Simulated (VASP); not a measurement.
TiPbO3, 5 atoms in the cell. It takes space group P4mm (No. 99, tetragonal). The conventional cell has a = 3.843 Å, b = 3.843 Å, c = 4.483 Å, α = 90.00°, β = 90.00°, γ = 90.00°. Ti (site symmetry 4mm) has 5 O at 1.74 to 1.98 Å within 2.3 Å. Pb (site symmetry 4mm) has 8 O at 2.48 to 2.81 Å within 3.3 Å. Within 2.3 Å of O (site symmetry 4mm) lie 1 Ti at 1.74 Å. Within 2.6 Å of O (site symmetry 2mm) lie 2 Ti at 1.98 Å and 2 Pb at 2.48 Å. 

* Program: VASP 6.6.1
* Task: G0W0 quasiparticle levels
* Functional: PBEsol
* Potentials or basis: VASP PAW PBE potentials, release 64 (Ti_sv_GW, Pb_d_GW, O_GW)
* Cutoff: 500 eV
* k mesh: 2 × 2 × 2
* Occupations: gaussian, width 0.01 eV
* Spin: no spin polarisation
* Dipole correction: no
* GW scheme: G0W0
* GW iterations: 1
* Cutoff of the response function: 60
* Frequency points: 48
* Empty bands: 38
* Further INCAR settings: ALGO = EVGW0; EDIFF = 1e-08; NBANDS = 61

Potentials or basis: VASP PAW PBE potentials, release 64 (Ti_sv_GW, Pb_d_GW, O_GW).

Launch:

```sh
$ cat potpaw_PBE.64/Ti_sv_GW/POTCAR potpaw_PBE.64/Pb_d_GW/POTCAR potpaw_PBE.64/O_GW/POTCAR > POTCAR
$ cp INCAR.step1 INCAR
$ mpirun -np 1 vasp_std > vasp.out
$ cp INCAR.step2 INCAR
$ mpirun -np 1 vasp_std > vasp.out
$ cp INCAR.step3 INCAR
$ mpirun -np 1 vasp_std > vasp.out
```

Hardware: 1 thread of Intel Xeon 8259CL (shared host).

How long does it take, and how much memory?

Run time: 4.2 min on 1 thread of Intel Xeon 8259CL, on a shared host, peak memory 0.65 GiB. Counts: k points 6.
